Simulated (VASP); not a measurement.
# ZrSe2 in VASP: further runs

Runs on ZrSe2. Level: PBE+D3(BJ). Tasks: single point.

Program: VASP 6.6.1. These are calculated values, not measurements. Logs are shortened: lines on timing, memory, paths and dates and some standing lists are left out, and cuts for length are marked.

## Step 1: The cell of the first run

The cell holds a slab with vacuum, 6 atoms: a = 3.755 Å, b = 3.755 Å, c = 23.875 Å, α = 90.00°, β = 90.00°, γ = 120.00°.

## Step 2: Single point, PBE+D3(BJ)

Contents of INCAR:

```
SYSTEM = ZrSe2
PREC = Accurate ; ENCUT = 400
EDIFF = 1E-6 ; ISMEAR = 0
SIGMA = 0.05 ; LREAL = .False.
LASPH = .True. ; NELM = 120
ALGO = Normal ; ISIF = 2
LWAVE = .False. ; LCHARG = .False.
LDIPOL = .True. ; IDIPOL = 3
DIPOL = 0.5 0.5 0.384 ; GGA = PE
IVDW = 12 ; NBANDS = 33
GGA_COMPAT = .False. ; NELMDL = -8
```

Contents of KPOINTS:

```
Automatic mesh
0
Gamma
  9 9 1
  0 0 0
```

Contents of POSCAR:

```
ZrSe2
1.0
    3.7546299766      0.0000000000      0.0000000000
   -1.8773149883      3.2516049415      0.0000000000
    0.0000000000      0.0000000000     23.8752162752
Se Zr
4 2
Direct
    0.6666666667      0.3333333333      0.1884799680
    0.3333333333      0.6666666667      0.3218095738
    0.5000000000      1.3333333333      0.4470292306
    0.1666666667      1.6666666667      0.5803572887
    0.0000000000      0.0000000000      0.2552523138
   -0.1666666667      1.0000000000      0.5135861553
```

Potentials or basis: VASP PAW PBE potentials, release 64 (Se, Zr_sv).

The run is started by

```bash
> cat potpaw_PBE.64/Se/POTCAR potpaw_PBE.64/Zr_sv/POTCAR > POTCAR
> mpirun -np 1 vasp_std > vasp.out
```

OUTCAR:

```text
SYSTEM = ZrSe2
   PREC = Accurate
   ENCUT = 400
   EDIFF = 1E-6
   ISMEAR = 0
   LREAL = .False.
   LASPH = .True.
   NELM = 120
   ISIF = 2
   GGA = PE
   IVDW = 12
   NELMDL = -8
 IVDW          = 12

 ion  position               nearest neighbor table
   1  0.667  0.333  0.188-   5 2.69   5 2.69   5 2.69
   2  0.333  0.667  0.322-   5 2.69   5 2.69   5 2.69
   3  0.500  0.333  0.447-   6 2.69   6 2.69   6 2.69
   4  0.167  0.667  0.580-   6 2.69   6 2.69   6 2.69
   5  0.000  0.000  0.255-   2 2.69   2 2.69   2 2.69   1 2.69   1 2.69   1 2.69
   6  0.833  0.000  0.514-   3 2.69   3 2.69   3 2.69   4 2.69   4 2.69   4 2.69

  LATTYP: Found a hexagonal cell.
 ALAT       =     3.7546299766
 C/A-ratio  =     6.3588732908

  Lattice vectors:

 A1 = (   3.7546299766,   0.0000000000,   0.0000000000)
 A2 = (  -1.8773149883,   3.2516049415,   0.0000000000)
 A3 = (   0.0000000000,   0.0000000000,  23.8752162752)

Analysis of symmetry for initial positions (statically):
=====================================================================
 Subroutine PRICEL returns:
 Original cell was already a primitive cell.

 Routine SETGRP: Setting up the symmetry group for a
 hexagonal supercell.

 Subroutine GETGRP returns: Found  2 space group operations
 (whereof  1 operations were pure point group operations)
 out of a pool of 24 trial point group operations.

The static configuration has the point symmetry C_1 .
 The point group associated with its full space group is S_2 .

Analysis of symmetry for dynamics (positions and initial velocities):
=====================================================================
 Subroutine PRICEL returns:
 Original cell was already a primitive cell.

 Routine SETGRP: Setting up the symmetry group for a
 hexagonal supercell.

 Subroutine GETGRP returns: Found  2 space group operations
 (whereof  1 operations were pure point group operations)
 out of a pool of 24 trial point group operations.

The dynamic configuration has the point symmetry C_1 .
 The point group associated with its full space group is S_2 .

 Subroutine INISYM returns: Found  2 space group operations
 (whereof  1 operations are pure point group operations),
 and found     1 'primitive' translations

----------------------------------------------------------------------------------------

                                     Primitive cell

  volume of cell :     291.4823

  direct lattice vectors                    reciprocal lattice vectors
     3.754629977  0.000000000  0.000000000     0.266337830  0.153770218  0.000000000
    -1.877314988  3.251604942  0.000000000     0.000000000  0.307540436  0.000000000
     0.000000000  0.000000000 23.875216275     0.000000000  0.000000000  0.041884437

  length of vectors
     3.754629977  3.754629977 23.875216275     0.307540436  0.307540436  0.041884437

  position of ions in fractional coordinates (direct lattice)
     0.666666667  0.333333333  0.188479968
     0.333333333  0.666666667  0.321809574
     0.500000000  0.333333333  0.447029231
     0.166666667  0.666666667  0.580357289
     0.000000000  0.000000000  0.255252314
     0.833333333  0.000000000  0.513586155

  ion indices of the primitive-cell ions
   primitive index   ion index
                 1           1
                 2           2
                 3           3
                 4           4
                 5           5
                 6           6

----------------------------------------------------------------------------------------

 KPOINTS: Automatic mesh

Automatic generation of k-mesh.
 Grid dimensions read from file:
 generate k-points for:    9    9    1

 Generating k-lattice:

  Cartesian coordinates                     Fractional coordinates (reciprocal lattice)
     0.029593092  0.017085580  0.000000000     0.111111111  0.000000000  0.000000000
     0.000000000  0.034171160  0.000000000     0.000000000  0.111111111  0.000000000
     0.000000000  0.000000000  0.041884437     0.000000000  0.000000000  1.000000000

  Length of vectors
     0.034171160  0.034171160  0.041884437

  Shift w.r.t. Gamma in fractional coordinates (k-lattice)
     0.000000000  0.000000000  0.000000000

 Subroutine IBZKPT returns following result:
 ===========================================

 Found     41 irreducible k-points:

 Following reciprocal coordinates:
            Coordinates               Weight
  0.000000  0.000000  0.000000      1.000000
  0.111111  0.000000  0.000000      2.000000
  0.000000  0.111111  0.000000      2.000000
 -0.111111  0.111111  0.000000      2.000000
  0.222222  0.000000  0.000000      2.000000
  0.000000  0.222222  0.000000      2.000000
[... 16 lines left out ...]
  0.333333  0.111111  0.000000      2.000000
 -0.111111  0.444444  0.000000      2.000000
 [... further k-points ...]
   k-points           NKPTS =     41   k-points in BZ     NKDIM =     41   number of bands    NBANDS=     33
   number of dos      NEDOS =    301   number of ions     NIONS =      6
   total plane-waves  NPLWV =  92160
   dimension x,y,z NGX =    24 NGY =   24 NGZ =  160
   dimension x,y,z NGXF=    48 NGYF=   48 NGZF=  320
   ions per type =               4   2
   NGX,Y,Z   is equivalent  to a cutoff of  10.63, 10.63, 11.14 a.u.
   NGXF,Y,Z  is equivalent  to a cutoff of  21.25, 21.25, 22.28 a.u.
 SYSTEM =  ZrSe2
   PREC   = accura    normal or accurate (medium, high low for compatibility)
   ISTART =      0    job   : 0-new  1-cont  2-samecut
   ICHARG =      2    charge: 1-file 2-atom 10-const
   ISPIN  =      1    spin polarized calculation?
   LNONCOLLINEAR =      F non collinear calculations
   LSORBIT =      F    spin-orbit coupling
   LASPH  =      T    aspherical Exc in radial PAW
   ENCUT  =  400.0 eV  29.40 Ry    5.42 a.u.   6.12  6.12 38.93*2*pi/ulx,y,z
   NELM   =    120;   NELMIN=  2; NELMDL= -8     # of ELM steps
   EDIFF  = 0.1E-05   stopping-criterion for ELM
   LREAL  =      F    real-space projection
   EDIFFG = 0.1E-04   stopping-criterion for IOM
   NSW    =      0    number of steps for IOM
   IBRION =     -1    ionic relax: 0-MD 1-quasi-New 2-CG
   NFREE  =      0    steps in history (QN), initial steepest desc. (CG)
   ISIF   =      2    stress and relaxation
   ISYM   =      2    0-nonsym 1-usesym 2-fastsym
   POTIM  = 0.5000    time-step for ionic-motion
   TEBEG  =    0.0;   TEEND  =   0.0 temperature during run
   PSTRESS=    0.0 pullay stress
   NELECT =      48.0000    total number of electrons
   NUPDOWN=      -1.0000    fix difference up-down
   EMIN   =  10.00;   EMAX   =-10.00  energy-range for DOS
   EFERMI =   0.00;   METHOD = LEGACY
   ISMEAR =     0;   SIGMA  =   0.05  broadening in eV -4-tet -1-fermi 0-gaus
   EFERMI_NEDOS =   21; number of points for ismear=-14 and -15
   IALGO  =     38    algorithm
   IMIX   =      4    mixing-type and parameters
     AMIX     =   0.40;   BMIX     =  1.00
     AMIX_MAG =   1.60;   BMIX_MAG =  1.00
  volume/ion in A,a.u.               =      48.58       327.84
  Fermi-wavevector in a.u.,A,eV,Ry     =   0.897328  1.695704 10.955375  0.805197
  Thomas-Fermi vector in A             =   2.019898
   LORBIT       =      0    0 simple, 1 ext, 2 COOP (PROOUT), +10 PAW based schemes
   GGA     = PE    functional components
   LHFCALC =     F    Hartree Fock is set to
   AEXX    =    0.0000 exact exchange contribution
   IVDW    =    12    specifies the selected vdW correction
   LEPSILON=     F    determine dielectric tensor
   LRPA    =     F    only Hartree local field effects (RPA)
 non-spin polarized calculation
 Gauss-broadening in eV      SIGMA  =   0.05
  energy-cutoff  :      400.00
  volume of cell :      291.48
 maximum number of plane-waves:      5352
   NGX = 13   NGY = 13   NGZ = 77

 dipolmoment           0.000000      0.000000     -0.000018 electrons x Angstroem

 number of electron      48.0000002 magnetization

 dipolmoment           0.000000      0.000000      0.000143 electrons x Angstroem

 Free energy of the ion-electron system (eV)
  ---------------------------------------------------
  ext. energy  EPLUGINS =         0.00000000
  ---------------------------------------------------
  free energy    TOTEN  =       -39.11960281 eV

  energy without entropy =      -39.11960220  energy(sigma->0) =      -39.11960251

 E-fermi :  -0.1665     XC(G=0):  -5.3852

 val. band max:       -0.2993706963   @ k =   0.0000   0.0000   0.0000
 cond. band min:      -0.0266576689   @ k =   0.0000   0.4444   0.0000
 fundamental gap:      0.2727130273
 Fermi energy:        -0.1664513597

 k-point     1 :       0.0000    0.0000    0.0000
  band No.  band energies     occupation
      1     -49.7853      2.00000
      2     -49.7846      2.00000
      3     -27.8363      2.00000
      4     -27.8357      2.00000
      5     -27.7217      2.00000
      6     -27.7210      2.00000
[... 25 lines left out ...]
     32       4.0969      0.00000
     33       4.1236      0.00000

 k-point     2 :       0.1111    0.0000    0.0000
  band No.  band energies     occupation
      1     -49.7837      2.00000
      2     -49.7830      2.00000
      3     -27.8307      2.00000
      4     -27.8301      2.00000
      5     -27.7451      2.00000
      6     -27.7444      2.00000
[... 25 lines left out ...]
     32       3.5929      0.00000
     33       3.8941      0.00000

 k-point     3 :       0.0000    0.1111    0.0000
  band No.  band energies     occupation
      1     -49.7837      2.00000
      2     -49.7830      2.00000
      3     -27.8307      2.00000
      4     -27.8301      2.00000
      5     -27.7445      2.00000
      6     -27.7438      2.00000
[... 25 lines left out ...]
     32       3.5615      0.00000
     33       3.9775      0.00000

 k-point     4 :      -0.1111    0.1111    0.0000
  band No.  band energies     occupation
      1     -49.7837      2.00000
      2     -49.7830      2.00000
      3     -27.8308      2.00000
      4     -27.8302      2.00000
      5     -27.7420      2.00000
      6     -27.7413      2.00000
[... 25 lines left out ...]
     32       3.5964      0.00000
     33       3.9639      0.00000

 k-point     5 :       0.2222    0.0000    0.0000
  band No.  band energies     occupation
      1     -49.7796      2.00000
      2     -49.7789      2.00000
      3     -27.8170      2.00000
      4     -27.8164      2.00000
      5     -27.8044      2.00000
      6     -27.8037      2.00000
[... 604 lines left out ...]
 k-point    22 :       0.3333   -0.1111    0.0000
  band No.  band energies     occupation
      1     -49.7764      2.00000
      2     -49.7758      2.00000
      3     -27.8423      2.00000
      4     -27.8416      2.00000
      5     -27.8058      2.00000
      6     -27.8052      2.00000
[... 25 lines left out ...]
     32       3.5917      0.00000
     33       3.8626      0.00000

 k-point    23 :       0.3333    0.1111    0.0000
  band No.  band energies     occupation
      1     -49.7726      2.00000
      2     -49.7719      2.00000
      3     -27.8939      2.00000
      4     -27.8933      2.00000
      5     -27.7918      2.00000
      6     -27.7912      2.00000
[... 25 lines left out ...]
     32       3.8874      0.00000
     33       4.5324      0.00000

 k-point    24 :      -0.1111    0.4444    0.0000
  band No.  band energies     occupation
      1     -49.7726      2.00000
      2     -49.7719      2.00000
      3     -27.8927      2.00000
      4     -27.8920      2.00000
      5     -27.7925      2.00000
      6     -27.7919      2.00000
[... 25 lines left out ...]
     32       3.9407      0.00000
     33       4.4780      0.00000

 [... further k-points ...]

------------------------ aborting loop because EDIFF is reached ----------------------------------------

 vacuum level on the upper side and lower side of the slab       (xc-potential included)        -0.137        -0.142

 Edisp (eV)   -1.98310

 E8    (eV) :    -0.9207

  FORCE on cell =-STRESS in cart. coord.  units (eV):
  Direction    XX          YY          ZZ          XY          YZ          ZX
  --------------------------------------------------------------------------------------
  -------------------------------------------------------------------------------------
  Total      -0.20474    -0.18618     0.01905    -0.07439    -0.10543     0.30869
  in kB      -1.12538    -1.02339     0.10469    -0.40890    -0.57953     1.69673
  external pressure =       -0.68 kB  Pullay stress =        0.00 kB

 VOLUME and BASIS-vectors are now :
 -----------------------------------------------------------------------------
  energy-cutoff  :      400.00
  volume of cell :      291.48
      direct lattice vectors                 reciprocal lattice vectors
     3.754629977  0.000000000  0.000000000     0.266337830  0.153770218  0.000000000
    -1.877314988  3.251604942  0.000000000     0.000000000  0.307540436  0.000000000
     0.000000000  0.000000000 23.875216275     0.000000000  0.000000000  0.041884437

 POSITION                                       TOTAL-FORCE (eV/Angst)
 -----------------------------------------------------------------------------------
      1.87731      1.08387      4.50000        -0.007427      0.004472     -0.018727
     -0.00000      2.16774      7.68327        -0.047492      0.021239      0.018349
      1.25154      1.08387     10.67292         0.047492     -0.021239     -0.018349
     -0.62577      2.16774     13.85616         0.007427     -0.004472      0.018727
      0.00000      0.00000      6.09420        -0.015998     -0.000004     -0.000512
      3.12886      0.00000     12.26198         0.015998      0.000004      0.000512
 -----------------------------------------------------------------------------------
    total drift:                                0.000023     -0.000011      0.015341

  FREE ENERGIE OF THE ION-ELECTRON SYSTEM (eV)
  ---------------------------------------------------
  free  energy   TOTEN  =       -41.1027041781 eV

  energy  without entropy=      -41.1027035666  energy(sigma->0) =      -41.10270387

 vacuum level on the upper side and lower side of the slab         5.085         5.080
```

Run time: 10 min. Hardware: 1 thread of AMD EPYC 7R13, shared host; peak memory 0.41 GiB.

What came out:

```yaml
Free_energy: -41.1027 eV
Largest_force: 0.055 eV/Å
Band_gap_on_the_k_mesh: 0.27 eV, indirect (least direct gap 1.04 eV)
Dispersion_energy_per_atom: -0.331 eV
```

Forces on the atoms (eV/Å):
```
Se  -0.007  0.004 -0.019
Se  -0.047  0.021  0.018
Se   0.047 -0.021 -0.018
Se   0.007 -0.004  0.019
Zr  -0.016  0.000 -0.001
Zr   0.016  0.000  0.001
```

Levels at points of the mesh, in eV from the valence-band top:
```tsv
k point	band 22	band 23	band 24	band 25	band 26	band 27
(0.00, 0.00, 0.00)	-0.10	-0.07	0.00	1.04	1.04	1.05
```

## Step 3: Single point, PBE+D3(BJ)

Contents of INCAR:

```
PREC = Accurate ; ENCUT = 400
EDIFF = 1E-6 ; ISMEAR = 0
SIGMA = 0.05 ; LREAL = False
LASPH = True ; NELM = 120
ALGO = Normal ; ISIF = 2
LWAVE = False ; LCHARG = False
LDIPOL = True ; IDIPOL = 3
DIPOL = 0.5 0.5 0.387 ; GGA = PE
IVDW = 12 ; NBANDS = 33
GGA_COMPAT = False ; NELMDL = -8
```

Contents of KPOINTS:

```
regular mesh
0
Gamma
  9 9 1
```

Contents of POSCAR:

```
ZrSe2
1.0
    3.7546299766      0.0000000000      0.0000000000
   -1.8773149883      3.2516049415      0.0000000000
    0.0000000000      0.0000000000     23.8752162752
Se Zr
4 2
Direct
    0.6666666667      0.3333333333      0.1884799680
    0.3333333333      0.6666666667      0.3218174630
    0.8333333333      1.0000000000      0.4519397450
    0.5000000000      1.3333333333      0.5852659616
    0.0000000000      0.0000000000      0.2552415393
    0.1666666667      0.6666666667      0.5185178904
```

Potentials or basis: VASP PAW PBE potentials, release 64 (Se, Zr_sv).

The run is started by

```bash
> cat potpaw_PBE.64/Se/POTCAR potpaw_PBE.64/Zr_sv/POTCAR > POTCAR
> mpirun -np 1 vasp_std > vasp.out
```

Run time: 11 min. Hardware: 1 thread of AMD EPYC 7R13, shared host; peak memory 0.41 GiB.

It converged, with:

| Property | Result |
| --- | --- |
| Free energy | -41.0773 eV |
| Largest force | 0.033 eV/Å |
| Band gap on the k mesh | 0.23 eV, indirect (least direct gap 1.05 eV) |
| Dispersion energy per atom | -0.327 eV |

Forces on the atoms (eV/Å):
```
Se  -0.005 -0.004 -0.016
Se  -0.021 -0.019  0.016
Se   0.021  0.019 -0.016
Se   0.005  0.004  0.019
Zr   0.006 -0.002 -0.002
Zr  -0.006  0.002 -0.001
```

Levels at points of the mesh, in eV from the valence-band top:
| k point | band 20 | band 21 | band 22 | band 23 | band 24 | band 25 | band 26 | band 27 | band 28 | band 29 |
| --- | --- | --- | --- | --- | --- | --- | --- | --- | --- | --- |
| (0.00, 0.00, 0.00) | -0.71 | -0.14 | -0.07 | -0.06 | 0.00 | 1.05 | 1.05 | 1.05 | 1.06 | 1.52 |
